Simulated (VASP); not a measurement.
Crystal: TaN.

```
Ta N
1.0
     0.00000    2.17900    2.17900
     2.17900    0.00000    2.17900
     2.17900    2.17900    0.00000
Ta N
1 1
Direct
  0.50000 0.50000 0.50000
  0.00000 0.00000 0.00000
```

* Program: VASP 6.6.1
* Task: relaxation of cell and atoms
* Functional: PBE
* Potentials or basis: VASP PAW PBE potentials, release 64 (Ta_pv, N)
* Cutoff: 600 eV
* k mesh: 8 × 8 × 8
* Occupations: gaussian, width 0.1 eV
* Spin: no spin polarisation

At the start: pressure 15.6 GPa; volume 10.35 Å³/atom.

Problem. Where does the relaxation end?

Solution. Over 3 steps the energy falls by 21.3 meV/atom and the volume is 10.82 Å³/atom (+4.6 %); space group Fm-3m (No. 225, to 0.1 Å) before and after.

The path:
| step | energy change (eV) | largest force (eV/Å) | pressure (GPa) | volume (Å³) |
| --- | --- | --- | --- | --- |
| 1 | 0.0000 | 0.0000 | 15.63 | 20.69 |
| 2 | 0.1606 | 0.0000 | -26.25 | 23.86 |
| 3 | -0.0426 | 0.0000 | -0.50 | 21.64 |

Final structure:
```
Ta N
1.0
     0.00000    2.21162    2.21162
     2.21162    0.00000    2.21162
     2.21162    2.21162    0.00000
Ta N
1 1
Direct
  0.50000 0.50000 0.50000
  0.00000 0.00000 0.00000
```

Caveat: the highest band is partly filled, so the run has too few bands.

Timing: the PBE cell relaxation behind this (2 atoms in its input) needed 36 s on one MPI rank of Intel Xeon 8481C. The command was `mpirun -np 1 vasp_std > vasp.out`. The host was shared, so the time is rough.
